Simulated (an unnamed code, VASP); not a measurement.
## One calculation of CuO, two programs

File INCAR:

```
SYSTEM = CuO
PREC = Accurate
ENCUT = 520
EDIFF = 1E-6
ISMEAR = -1
SIGMA = 0.08
LREAL = .FALSE.
LASPH = .TRUE.
NELM = 60
ALGO = Normal
ISIF = 2
LWAVE = .FALSE.
LCHARG = .FALSE.
GGA = PE
NBANDS = 16
```

File KPOINTS:

```
regular mesh
0
G
  12 12 12
  0 0 0
```

POSCAR

```
CuO
1.0
    2.6368332336     -0.0395524985      0.0000000000
   -0.0395524985      2.6368332336      0.0000000000
    0.0000000000      0.0000000000      2.6368332336
Cu O
1 1
Direct
    0.0000000000      0.0000000000      0.0000000000
    0.5000000000      0.5000000000      0.5000000000
```

Input for the unnamed code:

```yaml
crystal:
  lattice:
    - [2.6368332336, -0.0395524985, 0.0]
    - [-0.0395524985, 2.6368332336, 0.0]
    - [0.0, 0.0, 2.6368332336]
  atoms:
    - { symbol: Cu, position: [0.0, 0.0, 0.0] }
    - { symbol: O, position: [0.5, 0.5, 0.5] }
kpoints:
  mp_grid: { grid: [12, 12, 12] }
scf:
  occupations: { method: fermi_dirac, width: 0.08 }
hamiltonian:
  xc: pbe
  pseudopotentials: { kind: all_electron, lapw: { basis_error: 0.00025 } }
output:
  forces: true
  stress: true
  eigenvalues: true
```

Change from the starting cell: xy shear strain of -3 %.

Alike in both runs: task single point; functional PBE; k mesh 12 × 12 × 12; occupations fermi-dirac, width 0.08 eV; no spin polarisation.

|  | VASP | unnamed code |
| --- | --- | --- |
| version | VASP 6.6.1 | unnamed code |
| potentials or method | VASP PAW PBE potentials, release 64 (Cu, O), cutoff 520 eV | all-electron LAPW, scalar-relativistic |

VASP gave:

- pressure (GPa): 0.2
- traceless stress, the component that is largest in VASP (GPa): -2.35

Estimate the unnamed code's values.

pressure (GPa): 0.0; traceless stress, the component that is largest in VASP (GPa): -2.44.

The unnamed code ran all-electron here, and VASP with PAW potentials.

Cost of the runs:

- unnamed code: 48 s of wall time on 1 thread of an Arm Neoverse V2, started by `dft run input.yaml --threads 1 --pin off --max-ram 2048MiB --backend cpu --events-out ev --progress --plain --runs-dir out`.

Each run was timed once on a shared host, so it is rough. A time includes anything else that the run computed. The unnamed code was a development build. These times show the scale of the cost.
